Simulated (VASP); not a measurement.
Here is a VASP 6.6.1 calculation.

File POSCAR:

```
CdS
1.0
    4.1662911592      0.0000000000      0.0000000000
   -2.0831455796      3.6081139834      0.0000000000
    0.0000000000      0.0000000000      6.6440435932
Cd S
2 2
Direct
    0.3333333333      0.6666666667     -0.0021078141
    0.6666666667      0.3333333333      0.4978921859
    0.3333333333      0.6666666667      0.3791078141
    0.6666666667      0.3333333333      0.8791078141
```

The input INCAR.step1:

```
PREC = Accurate
ENCUT = 520
EDIFF = 1E-5
ISMEAR = 0
SIGMA = 0.01
LREAL = F
LASPH = T
NELM = 80
ALGO = Normal
ISIF = 2
LWAVE = T
GGA = PE
NBANDS = 26
KPAR = 4
```

Contents of INCAR.step2:

```
PREC = Accurate
ENCUT = 520
EDIFF = 1E-6
ISMEAR = 0
SIGMA = 0.01
LREAL = F
LASPH = T
NELM = 80
ALGO = Normal
ISIF = 2
LWAVE = F
LCHARG = T
GGA = PE
LHFCALC = T
HFSCREEN = 0.2079
PRECFOCK = Normal
LVHAR = T
ISTART = 1
NBANDS = 26
KPAR = 4
```

File KPOINTS:

```
Automatic mesh
0
Gamma
  6 6 4
```

Potentials or basis: VASP PAW PBE potentials, release 64 (Cd, S).

The run is started by

```sh
$ cat potpaw_PBE.64/Cd/POTCAR potpaw_PBE.64/S/POTCAR > POTCAR
$ cp INCAR.step1 INCAR
$ mpirun -np 4 vasp_std > vasp.out
$ cp INCAR.step2 INCAR
$ mpirun -np 4 vasp_std > vasp.out
```

(1) Predict the band gap on the k mesh.

(2) Estimate the largest force.

## Answers

(1) 2.25 eV.

(2) 0.007 eV/Å.

Caveat: the PAW data sets were made with another functional, which shifts forces and pressure a little.

The HSE06 single point behind this (4 atoms in its input) took 28 min on 4 MPI ranks of Intel Xeon 6975P-C (Granite Rapids). The host was shared, so the time is rough.
